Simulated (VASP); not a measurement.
# Ca2AgF (P4/mmm) in VASP: single point with PBE

Aim: the single point of Ca2AgF with PBE.

Program: VASP 6.6.1. These are calculated values, not measurements. Logs are shortened: lines on timing, memory, paths and dates and some standing lists are left out, and cuts for length are marked.

**1. The cell of the first run**

It takes space group P4/mmm (No. 123, tetragonal). The conventional cell has a = 3.479 Å, b = 3.479 Å, c = 7.493 Å, α = 90.00°, β = 90.00°, γ = 90.00°. Ca (site symmetry 4mm) has 4 F at 3.08 Å and 4 Ag at 3.11 Å and 6 Ca at 3.48 to 3.80 Å within 4.0 Å. Ag (site symmetry 4/mmm) has 8 Ca at 3.11 Å and 4 Ag at 3.48 Å and 2 F at 3.75 Å within 4.1 Å. F (site symmetry 4/mmm) has 8 Ca at 3.08 Å and 4 F at 3.48 Å and 2 Ag at 3.75 Å within 4.0 Å.

**2. Single point, PBE**

The input, INCAR:

```
ALGO = Normal
EDIFF = 1E-6
ENCUT = 600
GGA = PE
GGA_COMPAT = F
ISIF = 2
ISMEAR = 0
LASPH = T
LCHARG = F
LREAL = F
LWAVE = F
NBANDS = 27
NELM = 120
PREC = Accurate
SIGMA = 0.1
```

The input, KPOINTS:

```
k-points
0
Gamma
  14 14 6
```

The input, POSCAR:

```
Ca2AgF
1.0
    3.4792826830      0.0000000000      0.0000000000
    0.0000000000      3.4792826830      0.0000000000
    0.0000000000      0.0000000000      7.4931697576
Ca Ag F
2 1 1
Direct
    0.5000000000      0.5000000000      0.2534051513
    0.5000000000      0.5000000000      0.7465948487
    0.0000000000      0.0000000000      0.0000000000
    0.0000000000      0.0000000000      0.5000000000
```

Potentials or basis: VASP PAW PBE potentials, release 64 (Ca_sv, Ag, F).

Command:

```
> cat potpaw_PBE.64/Ca_sv/POTCAR potpaw_PBE.64/Ag/POTCAR potpaw_PBE.64/F/POTCAR > POTCAR
> mpirun -np 1 vasp_std > vasp.out
```

OUTCAR:

```text
EDIFF = 1E-6
   ENCUT = 600
   GGA = PE
   ISIF = 2
   ISMEAR = 0
   LASPH = T
   LREAL = F
   NELM = 120
   PREC = Accurate

 ion  position               nearest neighbor table
   1  0.500  0.500  0.253-   3 3.11   3 3.11   3 3.11   3 3.11
   2  0.500  0.500  0.747-   3 3.11   3 3.11   3 3.11   3 3.11
   3  0.000  0.000  0.000-   1 3.11   2 3.11   1 3.11   2 3.11   1 3.11   2 3.11   1 3.11   2 3.11

   4  0.000  0.000  0.500-

  LATTYP: Found a simple tetragonal cell.
 ALAT       =     3.4792826830
 C/A-ratio  =     2.1536536236

  Lattice vectors:

 A1 = (   3.4792826830,   0.0000000000,   0.0000000000)
 A2 = (   0.0000000000,   3.4792826830,   0.0000000000)
 A3 = (   0.0000000000,   0.0000000000,   7.4931697576)

Analysis of symmetry for initial positions (statically):
=====================================================================
 Subroutine PRICEL returns:
 Original cell was already a primitive cell.

 Routine SETGRP: Setting up the symmetry group for a
 simple tetragonal supercell.

 Subroutine GETGRP returns: Found 16 space group operations
 (whereof 16 operations were pure point group operations)
 out of a pool of 16 trial point group operations.

The static configuration has the point symmetry D_4h.

Analysis of symmetry for dynamics (positions and initial velocities):
=====================================================================
 Subroutine PRICEL returns:
 Original cell was already a primitive cell.

 Routine SETGRP: Setting up the symmetry group for a
 simple tetragonal supercell.

 Subroutine GETGRP returns: Found 16 space group operations
 (whereof 16 operations were pure point group operations)
 out of a pool of 16 trial point group operations.

The dynamic configuration has the point symmetry D_4h.

 Subroutine INISYM returns: Found 16 space group operations
 (whereof 16 operations are pure point group operations),
 and found     1 'primitive' translations

----------------------------------------------------------------------------------------

                                     Primitive cell

  volume of cell :      90.7079

  direct lattice vectors                    reciprocal lattice vectors
[... 86 lines left out ...]
   LNONCOLLINEAR =      F non collinear calculations
   LSORBIT =      F    spin-orbit coupling
   LASPH  =      T    aspherical Exc in radial PAW
   ENCUT  =  600.0 eV  44.10 Ry    6.64 a.u.   6.95  6.95 14.97*2*pi/ulx,y,z
   NELM   =    120;   NELMIN=  2; NELMDL= -5     # of ELM steps
   EDIFF  = 0.1E-05   stopping-criterion for ELM
   LREAL  =      F    real-space projection
   EDIFFG = 0.1E-04   stopping-criterion for IOM
   NSW    =      0    number of steps for IOM
   IBRION =     -1    ionic relax: 0-MD 1-quasi-New 2-CG
   NFREE  =      0    steps in history (QN), initial steepest desc. (CG)
   ISIF   =      2    stress and relaxation
   ISYM   =      2    0-nonsym 1-usesym 2-fastsym
   POTIM  = 0.5000    time-step for ionic-motion
   TEBEG  =    0.0;   TEEND  =   0.0 temperature during run
   PSTRESS=    0.0 pullay stress
   NELECT =      38.0000    total number of electrons
   NUPDOWN=      -1.0000    fix difference up-down
   EMIN   =  10.00;   EMAX   =-10.00  energy-range for DOS
   EFERMI =   0.00;   METHOD = LEGACY
   ISMEAR =     0;   SIGMA  =   0.10  broadening in eV -4-tet -1-fermi 0-gaus
   EFERMI_NEDOS =   21; number of points for ismear=-14 and -15
   IALGO  =     38    algorithm
   IMIX   =      4    mixing-type and parameters
     AMIX     =   0.40;   BMIX     =  1.00
     AMIX_MAG =   1.60;   BMIX_MAG =  1.00
  volume/ion in A,a.u.               =      22.68       153.03
  Fermi-wavevector in a.u.,A,eV,Ry     =   1.224958  2.314834 20.415827  1.500521
  Thomas-Fermi vector in A             =   2.360013
   LORBIT       =      0    0 simple, 1 ext, 2 COOP (PROOUT), +10 PAW based schemes
   GGA     = PE    functional components
   LHFCALC =     F    Hartree Fock is set to
   AEXX    =    0.0000 exact exchange contribution
   IVDW    =     0    specifies the selected vdW correction
   LEPSILON=     F    determine dielectric tensor
   LRPA    =     F    only Hartree local field effects (RPA)
 non-spin polarized calculation
 Gauss-broadening in eV      SIGMA  =   0.10
  energy-cutoff  :      600.00
  volume of cell :       90.71
 maximum number of plane-waves:      3056
 NGX is ok and might be reduce to    28
   NGX = 13   NGY = 13   NGZ = 29

 number of electron      38.0000006 magnetization

 Free energy of the ion-electron system (eV)
  ---------------------------------------------------
  ext. energy  EPLUGINS =         0.00000000
  ---------------------------------------------------
  free energy    TOTEN  =       -13.05836208 eV

  energy without entropy =      -13.04604758  energy(sigma->0) =      -13.05220483

 E-fermi :   4.5851     XC(G=0):  -9.3070

 val. band max:        4.5840996444   @ k =   0.3571   0.0000   0.0000
 cond. band min:       4.5878550675   @ k =   0.3571   0.1429   0.3333
 fundamental gap:      0.0037554231
 Fermi energy:         4.5851415636

 k-point     1 :       0.0000    0.0000    0.0000
  band No.  band energies     occupation
      1     -37.6684      2.00000
      2     -37.6595      2.00000
      3     -19.7074      2.00000
      4     -18.6974      2.00000
      5     -18.6346      2.00000
      6     -18.5587      2.00000
[... 709 lines left out ...]
     26       7.5190      0.00000
     27       7.7544      0.00000

 [... further k-points ...]

------------------------ aborting loop because EDIFF is reached ----------------------------------------

  FORCE on cell =-STRESS in cart. coord.  units (eV):
  Direction    XX          YY          ZZ          XY          YZ          ZX
  --------------------------------------------------------------------------------------
  -------------------------------------------------------------------------------------
  Total        0.0244226      0.0244226     -0.0231708      0.0000000     -0.0000000      0.0000000
  in kB        0.4313780      0.4313780     -0.4092674      0.0000000     -0.0000000      0.0000000
  external PRESSURE =       0.1511629 kB  Pullay stress =       0.0000000 kB

 VOLUME and BASIS-vectors are now :
 -----------------------------------------------------------------------------
  energy-cutoff  :      600.00
  volume of cell :       90.71
      direct lattice vectors                 reciprocal lattice vectors
     3.479282683  0.000000000  0.000000000     0.287415566  0.000000000  0.000000000
     0.000000000  3.479282683  0.000000000     0.000000000  0.287415566  0.000000000
     0.000000000  0.000000000  7.493169758     0.000000000  0.000000000  0.133454871

 POSITION                                       TOTAL-FORCE (eV/Angst)
 -----------------------------------------------------------------------------------
      1.73964      1.73964      1.89881        -0.000000     -0.000000      0.018835
      1.73964      1.73964      5.59436         0.000000      0.000000     -0.018835
      0.00000      0.00000      0.00000        -0.000000     -0.000000      0.000000
      0.00000      0.00000      3.74658        -0.000000     -0.000000      0.000000
 -----------------------------------------------------------------------------------
    total drift:                                0.000000      0.000000     -0.000000

  FREE ENERGIE OF THE ION-ELECTRON SYSTEM (eV)
  ---------------------------------------------------
  free  energy   TOTEN  =       -13.0583620794 eV

  energy  without entropy=      -13.0460475809  energy(sigma->0) =      -13.05220483
```

OSZICAR:

```text
N       E                     dE             d eps       ncg     rms          rms(c)
DAV:   1     0.374100385841E+03    0.37410E+03   -0.20782E+04  7800   0.151E+03
DAV:   2     0.127409476961E+02   -0.36136E+03   -0.35247E+03  8315   0.401E+02
DAV:   3    -0.117585428074E+02   -0.24499E+02   -0.24150E+02 11083   0.944E+01
DAV:   4    -0.144173785465E+02   -0.26588E+01   -0.26520E+01 13140   0.198E+01
DAV:   5    -0.144512524246E+02   -0.33874E-01   -0.33843E-01 10647   0.253E+00    0.799E+00
DAV:   6    -0.132147670430E+02    0.12365E+01   -0.73422E+00  8721   0.158E+01    0.409E+00
DAV:   7    -0.130853051455E+02    0.12946E+00   -0.49865E-01 10848   0.625E+00    0.198E+00
DAV:   8    -0.130598571565E+02    0.25448E-01   -0.26663E-01  9059   0.273E+00    0.480E-01
DAV:   9    -0.130569763486E+02    0.28808E-02   -0.29054E-02  9924   0.113E+00    0.192E-01
DAV:  10    -0.130580035759E+02   -0.10272E-02   -0.27040E-03 11038   0.319E-01    0.104E-01
DAV:  11    -0.130583180428E+02   -0.31447E-03   -0.45655E-04  9057   0.140E-01    0.422E-02
DAV:  12    -0.130583626954E+02   -0.44653E-04   -0.22494E-04  9247   0.922E-02    0.120E-02
DAV:  13    -0.130583618903E+02    0.80504E-06   -0.21231E-05  9820   0.289E-02    0.352E-03
DAV:  14    -0.130583620794E+02   -0.18906E-06   -0.18311E-06  8626   0.909E-03
   1 F= -.13058362E+02 E0= -.13052205E+02  d E =-.123145E-01
```

stdout:

```text
POSCAR found type information on POSCAR CaAgF
 POSCAR found :  3 types and       4 ions
 scaLAPACK will be used
 LDA part: xc-table for (Slater+PW92), standard interpolation
 POSCAR, INCAR and KPOINTS ok, starting setup
 FFT: planning ... GRIDC
 FFT: planning ... GRID_SOFT
 FFT: planning ... GRID
 WAVECAR not read
 entering main loop
```

Wall time 6.9 min (1 thread of Intel Xeon 8481C, shared host); peak memory 0.53 GiB.

Results:

| Property | Result |
| --- | --- |
| Free energy | -13.0584 eV |
| Pressure | 0.0 GPa |
| Largest force | 0.019 eV/Å |
| Band gap on the k mesh | zero (bands 19 and 20 overlap by 0.58 eV) |

Forces on the atoms (eV/Å):
```
Ca   0.000  0.000  0.019
Ca   0.000  0.000 -0.019
Ag   0.000  0.000  0.000
F    0.000  0.000  0.000
```

Levels at points of the mesh, in eV from the Fermi level:
| k point | band 16 | band 17 | band 18 | band 19 | band 20 | band 21 | band 22 | band 23 |
| --- | --- | --- | --- | --- | --- | --- | --- | --- |
| (0.00, 0.00, 0.00) | -4.80 | -4.80 | -4.54 | -1.48 | -0.01 | 0.89 | 0.95 | 0.95 |
| (0.50, 0.00, 0.00) | -4.81 | -4.77 | -2.14 | -1.62 | 0.89 | 0.89 | 1.13 | 1.19 |
| (0.50, 0.50, 0.00) | -4.87 | -4.18 | -0.86 | -0.14 | -0.14 | 0.36 | 1.30 | 2.86 |
| (0.00, 0.00, 0.50) | -4.80 | -4.54 | -4.46 | -2.62 | 0.60 | 0.74 | 1.10 | 1.32 |
| (0.50, 0.00, 0.50) | -4.80 | -4.69 | -2.09 | -1.65 | 0.68 | 1.02 | 1.17 | 1.28 |
| (0.50, 0.50, 0.50) | -4.72 | -4.18 | -0.50 | -0.22 | -0.11 | -0.11 | 1.83 | 2.53 |
